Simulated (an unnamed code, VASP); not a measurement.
# Two plane-wave programs on BiTe

```
Bi Te
1.0
     0.00000    3.47334    3.47334
     3.47334    0.00000    3.47334
     3.47334    3.47334    0.00000
Bi Te
1 1
Direct
  0.00000 0.00000 0.00000
  0.25000 0.25000 0.25000
```

Alike in both runs: task single point; functional PBE; k mesh 6 × 6 × 6; occupations gaussian, width 0.05 eV; no spin polarisation.

|  | VASP | unnamed code |
| --- | --- | --- |
| version | VASP 6.6.1 | unnamed code |
| potentials or method | VASP PAW PBE potentials, release 64 (Bi_d, Te) | scalar-relativistic, plane waves, PAW |
| plane-wave cutoff (eV) | 520 | 420 |
| valence electrons in the cell | 21 | 31 |

```tsv
	VASP	unnamed code	unnamed code less VASP
gap on the k mesh at the Fermi level (eV)	none	none	-
pressure (GPa)	4.5	4.5	+0.02
```

A gap of «none» marks a metal or a gap that the smearing closes. VASP's potentials hold 21 valence electrons a cell and the unnamed code's 31, so a difference there can come from the potentials and not from the codes.

Neither program's run includes spin-orbit coupling.

Cost of the runs:

- unnamed code: 1.6 s of wall time on 2 threads of an Arm Neoverse V1, started by `dft run input.yaml --threads 2 --pin off --max-ram 2662MiB --backend cpu --events-out ev --progress --plain --runs-dir out`.

Each run was timed once on a host shared with other jobs, which can slow it. A run may also have computed things that aren't shown. The unnamed code was a development build. These times show the scale of the cost.
